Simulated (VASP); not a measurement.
# TaF3 (P1) in VASP: a series of runs

The runs below take TaF3 through single point, with PBE.

Everything below comes from runs of VASP 6.6.1. Logs are shortened: lines on timing, memory, paths and dates and some standing lists are left out, and cuts for length are marked.

## 1. The cell of the first run

The typed cell holds 4 atoms: a = 3.901 Å, b = 3.901 Å, c = 3.901 Å, α = 90.00°, β = 90.00°, γ = 90.00°.

## 2. Single point, PBE

INCAR reads:

```
SYSTEM = TaF3
PREC = Accurate ; ENCUT = 600
EDIFF = 1E-6 ; ISMEAR = -1
SIGMA = 0.1 ; LREAL = .False.
LASPH = .True. ; NELM = 120
ALGO = Normal ; ISIF = 2
LWAVE = .False. ; LCHARG = .False.
GGA = PE ; NBANDS = 24
GGA_COMPAT = .False.
```

KPOINTS reads:

```
Automatic mesh
0
Gamma
  3 3 3
  0 0 0
```

POSCAR reads:

```
TaF3
1.0
    3.9012000000      0.0000000000      0.0000000000
    0.0000000000      3.9012000000      0.0000000000
    0.0000000000      0.0000000000      3.9012000000
Ta F
1 3
Direct
   -0.0030138950     -0.0005101729      0.0019119900
    0.5112402131      0.0030238713      0.0038592422
   -0.0166847276      0.4923253065     -0.0233815523
    0.0341477824      0.0095106255      0.5013119345
```

Potentials or basis: VASP PAW PBE potentials, release 64 (Ta_pv, F).

Started as:

```console
cat potpaw_PBE.64/Ta_pv/POTCAR potpaw_PBE.64/F/POTCAR > POTCAR
mpirun -np 1 vasp_std > vasp.out
```

OUTCAR:

```text
SYSTEM = TaF3
   PREC = Accurate
   ENCUT = 600
   EDIFF = 1E-6
   ISMEAR = -1
   LREAL = .False.
   LASPH = .True.
   NELM = 120
   ISIF = 2
   GGA = PE

 ion  position               nearest neighbor table
   1  0.997  0.999  0.002-   2 1.90   3 1.93   4 1.95   4 1.96   3 1.98   2 2.01
   2  0.511  0.003  0.004-   1 1.90   1 2.01
   3  0.983  0.492  0.977-   1 1.93   1 1.98
   4  0.034  0.010  0.501-   1 1.95   1 1.96

  LATTYP: Found a simple cubic cell.
 ALAT       =     3.9012000000

  Lattice vectors:

 A1 = (   3.9012000000,   0.0000000000,   0.0000000000)
 A2 = (   0.0000000000,   3.9012000000,   0.0000000000)
 A3 = (   0.0000000000,   0.0000000000,   3.9012000000)

Analysis of symmetry for initial positions (statically):
=====================================================================
 Subroutine PRICEL returns:
 Original cell was already a primitive cell.

 Routine SETGRP: Setting up the symmetry group for a
 simple cubic supercell.

 Subroutine GETGRP returns: Found  1 space group operations
 (whereof  1 operations were pure point group operations)
 out of a pool of 48 trial point group operations.

The static configuration has the point symmetry C_1 .

Analysis of symmetry for dynamics (positions and initial velocities):
=====================================================================
 Subroutine PRICEL returns:
 Original cell was already a primitive cell.

 Routine SETGRP: Setting up the symmetry group for a
 simple cubic supercell.

 Subroutine GETGRP returns: Found  1 space group operations
 (whereof  1 operations were pure point group operations)
 out of a pool of 48 trial point group operations.

The dynamic configuration has the point symmetry C_1 .

 Subroutine INISYM returns: Found  1 space group operations
 (whereof  1 operations are pure point group operations),
 and found     1 'primitive' translations

----------------------------------------------------------------------------------------

                                     Primitive cell

  volume of cell :      59.3738

  direct lattice vectors                    reciprocal lattice vectors
     3.901200000  0.000000000  0.000000000     0.256331385  0.000000000  0.000000000
     0.000000000  3.901200000  0.000000000     0.000000000  0.256331385  0.000000000
     0.000000000  0.000000000  3.901200000     0.000000000  0.000000000  0.256331385

  length of vectors
     3.901200000  3.901200000  3.901200000     0.256331385  0.256331385  0.256331385

  position of ions in fractional coordinates (direct lattice)
     0.996986105  0.999489827  0.001911990
     0.511240213  0.003023871  0.003859242
     0.983315272  0.492325306  0.976618448
     0.034147782  0.009510625  0.501311935

  ion indices of the primitive-cell ions
   primitive index   ion index
                 1           1
                 2           2
                 3           3
                 4           4

----------------------------------------------------------------------------------------

 KPOINTS: Automatic mesh

Automatic generation of k-mesh.
 Grid dimensions read from file:
 generate k-points for:    3    3    3

 Generating k-lattice:

  Cartesian coordinates                     Fractional coordinates (reciprocal lattice)
     0.085443795  0.000000000  0.000000000     0.333333333  0.000000000  0.000000000
     0.000000000  0.085443795  0.000000000     0.000000000  0.333333333  0.000000000
     0.000000000  0.000000000  0.085443795     0.000000000  0.000000000  0.333333333

  Length of vectors
     0.085443795  0.085443795  0.085443795

  Shift w.r.t. Gamma in fractional coordinates (k-lattice)
     0.000000000  0.000000000  0.000000000

 Subroutine IBZKPT returns following result:
 ===========================================

 Found     14 irreducible k-points:

 Following reciprocal coordinates:
            Coordinates               Weight
  0.000000  0.000000  0.000000      1.000000
  0.333333  0.000000  0.000000      2.000000
  0.000000  0.333333  0.000000      2.000000
  0.000000  0.000000  0.333333      2.000000
  0.333333  0.333333  0.000000      2.000000
  0.000000  0.333333  0.333333      2.000000
  0.333333  0.000000  0.333333      2.000000
 -0.333333  0.333333  0.000000      2.000000
 -0.333333  0.000000  0.333333      2.000000
  0.000000 -0.333333  0.333333      2.000000
  0.333333  0.333333  0.333333      2.000000
 -0.333333  0.333333  0.333333      2.000000
 -0.333333 -0.333333  0.333333      2.000000
  0.333333 -0.333333  0.333333      2.000000
   k-points           NKPTS =     14   k-points in BZ     NKDIM =     14   number of bands    NBANDS=     24
   number of dos      NEDOS =    301   number of ions     NIONS =      4
   total plane-waves  NPLWV =  32768
   dimension x,y,z NGX =    32 NGY =   32 NGZ =   32
   dimension x,y,z NGXF=    64 NGYF=   64 NGZF=   64
   ions per type =               1   3
   NGX,Y,Z   is equivalent  to a cutoff of  13.64, 13.64, 13.64 a.u.
   NGXF,Y,Z  is equivalent  to a cutoff of  27.27, 27.27, 27.27 a.u.
 SYSTEM =  TaF3
   PREC   = accura    normal or accurate (medium, high low for compatibility)
   ISTART =      0    job   : 0-new  1-cont  2-samecut
   ICHARG =      2    charge: 1-file 2-atom 10-const
   ISPIN  =      1    spin polarized calculation?
   LNONCOLLINEAR =      F non collinear calculations
   LSORBIT =      F    spin-orbit coupling
   LASPH  =      T    aspherical Exc in radial PAW
   ENCUT  =  600.0 eV  44.10 Ry    6.64 a.u.   7.79  7.79  7.79*2*pi/ulx,y,z
   NELM   =    120;   NELMIN=  2; NELMDL= -5     # of ELM steps
   EDIFF  = 0.1E-05   stopping-criterion for ELM
   LREAL  =      F    real-space projection
   EDIFFG = 0.1E-04   stopping-criterion for IOM
   NSW    =      0    number of steps for IOM
   IBRION =     -1    ionic relax: 0-MD 1-quasi-New 2-CG
   NFREE  =      0    steps in history (QN), initial steepest desc. (CG)
   ISIF   =      2    stress and relaxation
   ISYM   =      2    0-nonsym 1-usesym 2-fastsym
   POTIM  = 0.5000    time-step for ionic-motion
   TEBEG  =    0.0;   TEEND  =   0.0 temperature during run
   PSTRESS=    0.0 pullay stress
   NELECT =      32.0000    total number of electrons
   NUPDOWN=      -1.0000    fix difference up-down
   EMIN   =  10.00;   EMAX   =-10.00  energy-range for DOS
   EFERMI =   0.00;   METHOD = LEGACY
   ISMEAR =    -1;   SIGMA  =   0.10  broadening in eV -4-tet -1-fermi 0-gaus
   EFERMI_NEDOS =   21; number of points for ismear=-14 and -15
   IALGO  =     38    algorithm
   IMIX   =      4    mixing-type and parameters
     AMIX     =   0.40;   BMIX     =  1.00
     AMIX_MAG =   1.60;   BMIX_MAG =  1.00
  volume/ion in A,a.u.               =      14.84       100.17
  Fermi-wavevector in a.u.,A,eV,Ry     =   1.332273  2.517631 24.149685  1.774952
  Thomas-Fermi vector in A             =   2.461221
   LORBIT       =      0    0 simple, 1 ext, 2 COOP (PROOUT), +10 PAW based schemes
   GGA     = PE    functional components
   LHFCALC =     F    Hartree Fock is set to
   AEXX    =    0.0000 exact exchange contribution
   IVDW    =     0    specifies the selected vdW correction
   LEPSILON=     F    determine dielectric tensor
   LRPA    =     F    only Hartree local field effects (RPA)
 non-spin polarized calculation
  energy-cutoff  :      600.00
  volume of cell :       59.37
 maximum number of plane-waves:      2003
   NGX = 15   NGY = 15   NGZ = 15

 number of electron      32.0000007 magnetization

 Free energy of the ion-electron system (eV)
  ---------------------------------------------------
  ext. energy  EPLUGINS =         0.00000000
  ---------------------------------------------------
  free energy    TOTEN  =       -25.86334737 eV

  energy without entropy =      -25.69867827  energy(sigma->0) =      -25.78101282

 E-fermi :   4.9078     XC(G=0):  -9.0690

 val. band max:        4.9025656471   @ k =   0.3333   0.3333   0.0000
 cond. band min:       4.9276036635   @ k =   0.0000  -0.3333   0.3333
 fundamental gap:      0.0250380164
 Fermi energy:         4.9078206478

 k-point     1 :       0.0000    0.0000    0.0000
  band No.  band energies     occupation
      1     -32.2555      2.00000
      2     -32.2040      2.00000
      3     -32.1804      2.00000
      4     -24.1241      2.00000
      5     -23.7922      2.00000
      6     -23.7099      2.00000
[... 16 lines left out ...]
     23      13.5186      0.00000
     24      13.8066      0.00000

 k-point     2 :       0.3333    0.0000    0.0000
  band No.  band energies     occupation
      1     -32.5383      2.00000
      2     -32.1997      2.00000
      3     -32.1760      2.00000
      4     -23.9436      2.00000
      5     -23.7059      2.00000
      6     -23.0570      2.00000
[... 16 lines left out ...]
     23      14.2800      0.00000
     24      14.7547      0.00000

 k-point     3 :       0.0000    0.3333    0.0000
  band No.  band energies     occupation
      1     -32.4581      2.00000
      2     -32.2509      2.00000
      3     -32.1974      2.00000
      4     -24.0467      2.00000
      5     -23.7523      2.00000
      6     -22.9294      2.00000
[... 16 lines left out ...]
     23      14.2251      0.00000
     24      14.3626      0.00000
[... 244 lines left out ...]
 k-point    13 :      -0.3333   -0.3333    0.3333
  band No.  band energies     occupation
      1     -32.5293      2.00000
      2     -32.4667      2.00000
      3     -32.4446      2.00000
      4     -23.0750      2.00000
      5     -22.9542      2.00000
      6     -22.9018      2.00000
[... 16 lines left out ...]
     23      12.0810      0.00000
     24      12.2122      0.00000

 k-point    14 :       0.3333   -0.3333    0.3333
  band No.  band energies     occupation
      1     -32.5291      2.00000
      2     -32.4665      2.00000
      3     -32.4450      2.00000
      4     -23.0759      2.00000
      5     -22.9531      2.00000
      6     -22.9020      2.00000
[... 16 lines left out ...]
     23      12.0891      0.00000
     24      12.1915      0.00000

------------------------ aborting loop because EDIFF is reached ----------------------------------------

  FORCE on cell =-STRESS in cart. coord.  units (eV):
  Direction    XX          YY          ZZ          XY          YZ          ZX
  --------------------------------------------------------------------------------------
  -------------------------------------------------------------------------------------
  Total        9.7371441     10.3083679      9.9440279     -0.0535616     -0.0267226     -0.0141052
  in kB      262.7529099    278.1671528    268.3355837     -1.4453390     -0.7210976     -0.3806220
  external PRESSURE =     269.7518821 kB  Pullay stress =       0.0000000 kB

 VOLUME and BASIS-vectors are now :
 -----------------------------------------------------------------------------
  energy-cutoff  :      600.00
  volume of cell :       59.37
      direct lattice vectors                 reciprocal lattice vectors
     3.901200000  0.000000000  0.000000000     0.256331385  0.000000000  0.000000000
     0.000000000  3.901200000  0.000000000     0.000000000  0.256331385  0.000000000
     0.000000000  0.000000000  3.901200000     0.000000000  0.000000000  0.256331385

 POSITION                                       TOTAL-FORCE (eV/Angst)
 -----------------------------------------------------------------------------------
      3.88944      3.89921      0.00746         2.118194     -0.885672     -0.253917
      1.99445      0.01180      0.01506        -2.057165     -0.055890     -0.015068
      3.83611      1.92066      3.80998         0.046162      1.028355      0.180527
      0.13322      0.03710      1.95572        -0.107191     -0.086794      0.088458
 -----------------------------------------------------------------------------------
    total drift:                               -0.000392      0.000205      0.001089

  FREE ENERGIE OF THE ION-ELECTRON SYSTEM (eV)
  ---------------------------------------------------
  free  energy   TOTEN  =       -25.8633473657 eV

  energy  without entropy=      -25.6986782656  energy(sigma->0) =      -25.78101282
```

Run time: 18 s. Hardware: 1 thread of AMD EPYC 7R13 (Zen 3), shared host; peak memory 0.15 GiB.

What came out:

```yaml
Free_energy: -25.8633 eV
Pressure: 27.0 GPa
Largest_force: 2.310 eV/Å
Band_gap_on_the_k_mesh: zero (bands 16 and 17 overlap by 2.03 eV)
```

Forces in eV/Å, atoms in the order of the input:
```
Ta   2.118 -0.886 -0.254
F   -2.057 -0.056 -0.015
F    0.046  1.028  0.181
F   -0.107 -0.087  0.088
```

Caveat: the k points lie up to 0.54 Å⁻¹ apart, too coarse for converged energies and pressures of a metal; spin-orbit coupling is left out, which moves the levels of the heavy elements; forces of over 1 eV/Å act on the atoms, so gaps and moduli don't describe the material at rest.

## 3. Single point, PBE

INCAR reads:

```
SYSTEM = TaF3
ALGO = Normal
EDIFF = 1E-6
ENCUT = 600
GGA = PE
GGA_COMPAT = .FALSE.
ISIF = 2
ISMEAR = -1
LASPH = .TRUE.
LCHARG = .FALSE.
LREAL = .FALSE.
LWAVE = .FALSE.
NBANDS = 24
NELM = 120
PREC = Accurate
SIGMA = 0.1
```

KPOINTS reads:

```
k-points
0
G
  3 3 3
  0 0 0
```

POSCAR reads:

```
TaF3
1.0
    3.9012000000      0.0000000000      0.0000000000
    0.0000000000      3.9012000000      0.0000000000
    0.0000000000      0.0000000000      3.9012000000
Ta F
1 3
Direct
   -0.0029358084     -0.0006565098      0.0020033345
    0.5095142745      0.0031761289      0.0040939970
   -0.0176883521      0.4930384982     -0.0246840953
    0.0361334084      0.0100390239      0.5015097193
```

Potentials or basis: VASP PAW PBE potentials, release 64 (Ta_pv, F).

Started as:

```console
cat potpaw_PBE.64/Ta_pv/POTCAR potpaw_PBE.64/F/POTCAR > POTCAR
mpirun -np 1 vasp_std > vasp.out
```

Run time: 17 s. Hardware: 1 thread of AMD EPYC 7R13 (Zen 3), shared host; peak memory 0.15 GiB.

Results (log left out):

| Quantity | Value |
| --- | --- |
| Free energy | -25.8779 eV |
| Pressure | 26.7 GPa |
| Largest force | 2.004 eV/Å |
| Band gap on the k mesh | zero (bands 16 and 17 overlap by 2.01 eV) |

Forces on the atoms (eV/Å):
```
Ta   1.841 -0.753 -0.237
F   -1.798 -0.062 -0.019
F    0.048  0.907  0.183
F   -0.091 -0.092  0.073
```

Stress tensor (GPa, compression positive):
```
25.75 -0.13 -0.04
-0.13 27.71 -0.04
-0.04 -0.04 26.74
```

Levels at points of the mesh, in eV from the Fermi level:
```
           k point  band 12  band 13  band 14  band 15  band 16  band 17  band 18  band 19  band 20  band 21
(0.00, 0.00, 0.00)    -9.17    -9.13    -9.11    -9.08    -1.21    -1.13    -1.05    -0.46     2.62     2.63
```

Caveat: the k points lie up to 0.54 Å⁻¹ apart, too coarse for converged energies and pressures of a metal; spin-orbit coupling is left out, which moves the levels of the heavy elements; forces of over 1 eV/Å act on the atoms, so gaps and moduli don't describe the material at rest.

## 4. Single point, PBE

INCAR reads:

```
PREC = Accurate ; ENCUT = 600
EDIFF = 1E-6 ; ISMEAR = -1
SIGMA = 0.1 ; LREAL = F
LASPH = T ; NELM = 120
ALGO = Normal ; ISIF = 2
LWAVE = F ; LCHARG = F
GGA = PE ; NBANDS = 24
GGA_COMPAT = F
```

KPOINTS reads:

```
regular mesh
0
Gamma
  3 3 3
```

POSCAR reads:

```
TaF3
1.0
    3.9012000000      0.0000000000      0.0000000000
    0.0000000000      3.9012000000      0.0000000000
    0.0000000000      0.0000000000      3.9012000000
Ta F
1 3
Direct
   -0.0028335923     -0.0008125909      0.0020914442
    0.5075646518      0.0033203119      0.0043261851
   -0.0186854950      0.4938645008     -0.0259624917
    0.0381064256      0.0105554920      0.5017167311
```

Started as:

```console
cat potpaw_PBE.64/Ta_pv/POTCAR potpaw_PBE.64/F/POTCAR > POTCAR
mpirun -np 1 vasp_std > vasp.out
```

Wall time 24 s (1 thread of AMD EPYC 7R13 (Zen 3), shared host); peak memory 0.15 GiB.

It converged, with:

| Item | Value |
| --- | --- |
| Free energy | -25.8923 eV |
| Pressure | 26.5 GPa |
| Largest force | 1.661 eV/Å |
| Band gap on the k mesh | zero (bands 16 and 17 overlap by 1.99 eV) |

Forces on the atoms (eV/Å):
```
Ta   1.532 -0.605 -0.216
F   -1.506 -0.067 -0.023
F    0.049  0.768  0.184
F   -0.074 -0.097  0.055
```

Stress tensor (GPa, compression positive):
```
25.23 -0.11 -0.04
-0.11 27.60  0.01
-0.04  0.01 26.64
```

Levels at points of the mesh, in eV from the Fermi level:
```csv
k point,band 13,band 14,band 15,band 16,band 17,band 18,band 19,band 20
"(0.00, 0.00, 0.00)",-9.12,-9.10,-9.07,-1.21,-1.12,-1.03,-0.46,2.62
```

Caveat: the k points lie up to 0.54 Å⁻¹ apart, too coarse for converged energies and pressures of a metal; spin-orbit coupling is left out, which moves the levels of the heavy elements; forces of over 1 eV/Å act on the atoms, so gaps and moduli don't describe the material at rest.

(Continued in part 2 of 2.)

The gap in the log of VASP goes by the Fermi energy; the results here count the filled bands.